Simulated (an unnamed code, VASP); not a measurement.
**Two plane-wave programs on Sb**

```
Sb
1.0
    -1.42630    1.42630    1.42630
     1.42630   -1.42630    1.42630
     1.42630    1.42630   -1.42630
Sb
1
Direct
  0.00000 0.00000 0.00000
```

Alike in both runs: task relaxation of cell and atoms; functional r2SCAN; k mesh 10 × 10 × 10; occupations gaussian, width 0.1 eV; no spin polarisation.

|  | VASP | unnamed code |
| --- | --- | --- |
| version | VASP 6.6.1 | unnamed code |
| potentials or method | VASP PAW PBE potentials, release 64 (Sb), cutoff 600 eV | scalar-relativistic, plane waves, PAW |
| valence electrons in the cell | 5 | 15 |

The unnamed code gave:

```
gap on the k mesh at the Fermi level, each at its own relaxed structure (eV) : none
relaxed volume (Å³/atom)                                                     : 27.08
relaxed cell length with the largest relative difference (Å)                 : 3.277
```

Q: What did VASP give for the same quantities?

A: gap on the k mesh at the Fermi level, each at its own relaxed structure (eV): none; relaxed volume (Å³/atom): 27.19; relaxed cell length with the largest relative difference (Å): 3.281.

VASP's potentials were made for PBE, not for r2SCAN. A gap of «none» marks a metal or a gap that the smearing closes. VASP's potentials hold 5 valence electrons a cell and the unnamed code's 15, so a difference there can come from the potentials and not from the codes.

Spin-orbit coupling is off throughout. Noted on VASP's run: the volume moved by over 15 %.

Run times:

- unnamed code: 17 s of wall time on 1 thread of an Arm Neoverse V2, started by `dft run input.yaml --threads 1 --pin off --max-ram 2560MiB --backend cpu --events-out ev --progress --plain --runs-dir out`.

Each run was timed once on a host shared with other jobs, which can slow it. The unnamed code's time covers its whole relaxation, of 12 steps. The unnamed code was a development build.
